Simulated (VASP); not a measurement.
SnGeTe2, 4 atoms in the cell. Symmetry: Pm, No. 6, monoclinic system. The conventional cell has a = 4.543 Å, b = 4.374 Å, c = 6.318 Å, α = 90.00°, β = 92.31°, γ = 90.00°. Sn (site symmetry m) has 6 Te at 3.07 to 3.25 Å within 4.0 Å. Ge (site symmetry m) has 6 Te at 2.85 to 3.50 Å within 3.8 Å. Within 3.8 Å of Te (site symmetry m) lie 2 Ge at 2.85 to 3.50 Å and 4 Sn at 3.07 to 3.25 Å. Te (site symmetry m) has 4 Ge at 2.88 to 3.46 Å and 2 Sn at 3.08 to 3.25 Å within 3.8 Å. 

| Quantity | Value |
| --- | --- |
| Program | VASP 6.6.1 |
| Task | single point |
| Functional | PBE |
| Potentials or basis | VASP PAW PBE potentials, release 64 (Sn_d, Ge_d, Te) |
| Cutoff | 520 eV |
| k mesh | 8 × 8 × 6 |
| Occupations | gaussian, width 0.01 eV |
| Spin | no spin polarisation |
| Dipole correction | no |
| Further INCAR settings | ALGO = Normal; EDIFF = 1e-06; NBANDS = 28 |

Potentials or basis: VASP PAW PBE potentials, release 64 (Sn_d, Ge_d, Te).

Launch:

```bash
$ cat potpaw_PBE.64/Sn_d/POTCAR potpaw_PBE.64/Ge_d/POTCAR potpaw_PBE.64/Te/POTCAR > POTCAR
$ mpirun -np 1 vasp_std > vasp.out
```

Hardware: 1 thread of Intel(R) Xeon(R) 6975P-C (Granite Rapids), with other jobs on the host.

**Question.** How long does it take, and how much memory?

**Answer.** It took 2.7 min on 1 thread of Intel(R) Xeon(R) 6975P-C (Granite Rapids), with other jobs on the host, peak memory 0.58 GiB. Counts: scf iterations 12, k points 130.
